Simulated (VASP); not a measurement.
# Y3NiGe2F3 (P-62m) in VASP: further runs

Aim: see how the results for Y3NiGe2F3 move with the level of theory and the settings. Levels: PBE, revPBE. Tasks: single point.

All numbers are computed with VASP 6.6.1; they aren't measurements. Logs are shortened: lines on timing, memory, paths and dates and some standing lists are left out, and cuts for length are marked.

## (1) The cell of the first run

The structure is hexagonal, space group P-62m (No. 189). Conventional cell: a = 6.841 Å, b = 6.841 Å, c = 4.092 Å, α = 90.00°, β = 90.00°, γ = 120.00°. F (site symmetry m2m) has 2 Ni at 2.57 Å and 2 F at 2.69 Å and 2 Ge at 2.72 Å and 6 Y at 3.15 to 3.25 Å within 3.4 Å. Within 3.7 Å of Y (site symmetry m2m) lie 1 Ni at 2.76 Å and 4 Ge at 2.92 Å and 6 F at 3.15 to 3.25 Å and 4 Y at 3.61 Å. Ge (site symmetry -6) has 3 F at 2.72 Å and 6 Y at 2.92 Å within 3.6 Å. Ni (site symmetry -62m) has 6 F at 2.57 Å and 3 Y at 2.76 Å within 3.4 Å.

## (2) Single point, PBE

Input file INCAR:

```
SYSTEM = Y3NiGe2F3
  PREC = Accurate
  ENCUT = 520
  EDIFF = 1E-7
  ISMEAR = 0
  SIGMA = 0.0531
  LREAL = .False.
  LASPH = .True.
  NELM = 80
  ALGO = Normal
  ISIF = 2
  LWAVE = .False.
  LCHARG = .False.
  GGA = PE
  NBANDS = 56
```

Input file KPOINTS:

```
regular mesh
0
Gamma
  3 3 5
  0 0 0
```

Input file POSCAR:

```
Y3NiGe2F3
1.0
    3.4204110000      5.9243240000      0.0000000000
   -3.4204110000      5.9243240000      0.0000000000
    0.0000000000      0.0000000000      4.0923240000
F Y Ge Ni
3 3 2 1
Direct
    0.2268000000      0.7732000000      0.5000000000
    0.7732000000      0.0000000000      0.5000000000
    0.0000000000      0.2268000000      0.5000000000
    0.5963000000      0.4037000000      0.0000000000
    0.4037000000      0.0000000000      0.0000000000
    0.0000000000      0.5963000000      0.0000000000
    0.3333300000      0.3333400000      0.5000000000
    0.6666700000      0.6666600000      0.5000000000
    0.0000000000      0.0000000000      0.0000000000
```

Potentials or basis: VASP PAW PBE potentials, release 64 (F, Y_sv, Ge_d, Ni).

Run with:

```bash
$ cat potpaw_PBE.64/F/POTCAR potpaw_PBE.64/Y_sv/POTCAR potpaw_PBE.64/Ge_d/POTCAR potpaw_PBE.64/Ni/POTCAR > POTCAR
$ mpirun -np 1 vasp_std > vasp.out
```

OUTCAR:

```text
SYSTEM = Y3NiGe2F3
   PREC = Accurate
   ENCUT = 520
   EDIFF = 1E-7
   ISMEAR = 0
   LREAL = .False.
   LASPH = .True.
   NELM = 80
   ISIF = 2
   GGA = PE

 ion  position               nearest neighbor table
   1  0.227  0.773  0.500-
   2  0.773  0.000  0.500-
   3  0.000  0.227  0.500-
   4  0.596  0.404  0.000-   9 2.76   8 2.92   8 2.92   7 2.92   7 2.92   6 3.61   5 3.61   5 3.61
                             6 3.61
   5  0.404  0.000  0.000-   9 2.76   7 2.92   7 2.92   8 2.92   8 2.92   4 3.61   4 3.61   6 3.61
                             6 3.61
   6  0.000  0.596  0.000-   9 2.76   7 2.92   7 2.92   8 2.92   8 2.92   4 3.61   4 3.61   5 3.61
                             5 3.61
   7  0.333  0.333  0.500-   6 2.92   6 2.92   4 2.92   4 2.92   5 2.92   5 2.92
   8  0.667  0.667  0.500-   4 2.92   4 2.92   6 2.92   6 2.92   5 2.92   5 2.92
   9  0.000  0.000  0.000-   5 2.76   6 2.76   4 2.76

  LATTYP: Found a hexagonal cell.
 ALAT       =     6.8408205842
 C/A-ratio  =     0.5982212148

  Lattice vectors:

 A1 = (   3.4204110000,  -5.9243240000,   0.0000000000)
 A2 = (   3.4204110000,   5.9243240000,   0.0000000000)
 A3 = (   0.0000000000,   0.0000000000,   4.0923240000)

Analysis of symmetry for initial positions (statically):
=====================================================================
 Subroutine PRICEL returns:
 Original cell was already a primitive cell.

 Routine SETGRP: Setting up the symmetry group for a
 hexagonal supercell.

 Subroutine GETGRP returns: Found  4 space group operations
 (whereof  4 operations were pure point group operations)
 out of a pool of 24 trial point group operations.

The static configuration has the point symmetry C_2v.

Analysis of symmetry for dynamics (positions and initial velocities):
=====================================================================
 Subroutine PRICEL returns:
 Original cell was already a primitive cell.

 Routine SETGRP: Setting up the symmetry group for a
 hexagonal supercell.

 Subroutine GETGRP returns: Found  4 space group operations
 (whereof  4 operations were pure point group operations)
 out of a pool of 24 trial point group operations.

The dynamic configuration has the point symmetry C_2v.

 Subroutine INISYM returns: Found  4 space group operations
 (whereof  4 operations are pure point group operations),
 and found     1 'primitive' translations

[... 102 lines left out ...]
   ISYM   =      2    0-nonsym 1-usesym 2-fastsym
   POTIM  = 0.5000    time-step for ionic-motion
   TEBEG  =    0.0;   TEEND  =   0.0 temperature during run
   PSTRESS=    0.0 pullay stress
   NELECT =      92.0000    total number of electrons
   NUPDOWN=      -1.0000    fix difference up-down
   EMIN   =  10.00;   EMAX   =-10.00  energy-range for DOS
   EFERMI =   0.00;   METHOD = LEGACY
   ISMEAR =     0;   SIGMA  =   0.05  broadening in eV -4-tet -1-fermi 0-gaus
   EFERMI_NEDOS =   21; number of points for ismear=-14 and -15
   IALGO  =     38    algorithm
   IMIX   =      4    mixing-type and parameters
     AMIX     =   0.40;   BMIX     =  1.00
     AMIX_MAG =   1.60;   BMIX_MAG =  1.00
  volume/ion in A,a.u.               =      18.43       124.36
  Fermi-wavevector in a.u.,A,eV,Ry     =   1.345133  2.541932 24.618130  1.809381
  Thomas-Fermi vector in A             =   2.473070
   LORBIT       =      0    0 simple, 1 ext, 2 COOP (PROOUT), +10 PAW based schemes
   GGA     = PE    functional components
   LHFCALC =     F    Hartree Fock is set to
   AEXX    =    0.0000 exact exchange contribution
   IVDW    =     0    specifies the selected vdW correction
   LEPSILON=     F    determine dielectric tensor
   LRPA    =     F    only Hartree local field effects (RPA)
 non-spin polarized calculation
 Gauss-broadening in eV      SIGMA  =   0.05
  energy-cutoff  :      520.00
  volume of cell :      165.85
 maximum number of plane-waves:      4497
 NGX is ok and might be reduce to    54

 number of electron      92.0000016 magnetization

 Free energy of the ion-electron system (eV)
  ---------------------------------------------------
  ext. energy  EPLUGINS =         0.00000000
  ---------------------------------------------------
  free energy    TOTEN  =       -47.02495682 eV

  energy without entropy =      -47.01202270  energy(sigma->0) =      -47.01848976

 E-fermi :   4.2563     XC(G=0): -10.3508

 val. band max:        4.2459766318   @ k =   0.3333   0.0000   0.4000
 cond. band min:       4.2634756463   @ k =  -0.3333   0.3333   0.0000
 fundamental gap:      0.0174990145
 Fermi energy:         4.2563355684

 k-point     1 :       0.0000    0.0000    0.0000
  band No.  band energies     occupation
      1     -38.7012      2.00000
      2     -38.6692      2.00000
      3     -38.6691      2.00000
      4     -19.6811      2.00000
      5     -19.6811      2.00000
      6     -19.6717      2.00000
[... 697 lines left out ...]
     55       7.1289      0.00000
     56       7.5980      0.00000

------------------------ aborting loop because EDIFF is reached ----------------------------------------

  FORCE on cell =-STRESS in cart. coord.  units (eV):
  Direction    XX          YY          ZZ          XY          YZ          ZX
  --------------------------------------------------------------------------------------
  -------------------------------------------------------------------------------------
  Total        4.8010721      4.8010949     -5.8934193      0.0000221      0.0000000      0.0000000
  in kB       46.3801026     46.3803231    -56.9325745      0.0002131      0.0000000      0.0000000
  external PRESSURE =      11.9426171 kB  Pullay stress =       0.0000000 kB

 VOLUME and BASIS-vectors are now :
 -----------------------------------------------------------------------------
  energy-cutoff  :      520.00
  volume of cell :      165.85
      direct lattice vectors                 reciprocal lattice vectors
     3.420411000  5.924324000  0.000000000     0.146181263  0.084397815  0.000000000
    -3.420411000  5.924324000  0.000000000    -0.146181263  0.084397815  0.000000000
     0.000000000  0.000000000  4.092324000     0.000000000  0.000000000  0.244359928

 POSITION                                       TOTAL-FORCE (eV/Angst)
 -----------------------------------------------------------------------------------
     -1.86891      5.92432      2.04616        -0.302237      0.000047      0.000000
      2.64466      4.58069      2.04616         0.151100      0.261712      0.000000
     -0.77575      1.34364      2.04616         0.151159     -0.261721      0.000000
      0.65877      5.92432      0.00000         0.895888     -0.000097      0.000000
      1.38082      2.39165      0.00000        -0.447850     -0.775699      0.000000
     -2.03959      3.53267      0.00000        -0.448028      0.775814      0.000000
     -0.00003      3.94957      2.04616         0.000032     -0.000066      0.000000
      0.00003      7.89908      2.04616        -0.000073     -0.000006      0.000000
      0.00000      0.00000      0.00000         0.000009      0.000015      0.000000
 -----------------------------------------------------------------------------------
    total drift:                               -0.000040      0.000014      0.000000

  FREE ENERGIE OF THE ION-ELECTRON SYSTEM (eV)
  ---------------------------------------------------
  free  energy   TOTEN  =       -47.0249568230 eV

  energy  without entropy=      -47.0120226998  energy(sigma->0) =      -47.01848976
```

OSZICAR:

```text
N       E                     dE             d eps       ncg     rms          rms(c)
DAV:   1     0.110246968098E+04    0.11025E+04   -0.42622E+04  1728   0.299E+03
DAV:   2     0.178056991395E+03   -0.92441E+03   -0.88062E+03  1360   0.922E+02
DAV:   3    -0.279034010838E+02   -0.20596E+03   -0.19785E+03  1520   0.242E+02
[... 28 lines left out ...]
DAV:  32    -0.470249575723E+02    0.82268E-05   -0.21392E-05  1984   0.275E-02    0.170E-02
DAV:  33    -0.470249569572E+02    0.61515E-06   -0.27419E-06  1904   0.984E-03    0.105E-02
DAV:  34    -0.470249571003E+02   -0.14313E-06   -0.23602E-07  1136   0.283E-03    0.103E-02
DAV:  35    -0.470249567625E+02    0.33783E-06   -0.23403E-06  1264   0.883E-03    0.183E-03
DAV:  36    -0.470249568230E+02   -0.60531E-07   -0.17580E-07  1120   0.225E-03
   1 F= -.47024957E+02 E0= -.47018490E+02  d E =-.129341E-01
```

Wall time 4.3 min (1 thread of Intel Xeon Platinum 8488C (Sapphire Rapids), shared host); peak memory 0.35 GiB.

Results:

* Free energy: -47.0250 eV
* Pressure: 1.2 GPa
* Largest force: 0.896 eV/Å
* Band gap on the k mesh: zero (bands 46 and 47 overlap by 0.37 eV)

Forces in eV/Å, atoms in the order of the input:
```
F   -0.302  0.000  0.000
F    0.151  0.262  0.000
F    0.151 -0.262  0.000
Y    0.896  0.000  0.000
Y   -0.448 -0.776  0.000
Y   -0.448  0.776  0.000
Ge   0.000  0.000  0.000
Ge   0.000  0.000  0.000
Ni   0.000  0.000  0.000
```

Stress tensor (GPa, compression positive):
```
 4.64  0.00  0.00
 0.00  4.64  0.00
 0.00  0.00 -5.69
```

Caveat: the stress differs along the axes, from -6 to 5 GPa; the run has no spin polarisation. Spin polarisation is off, so any magnetic state and its effect on volume and gap are missing.

(Part 1 of 2 ends here.)

The gap in the log of VASP goes by the Fermi energy; the results here count the filled bands.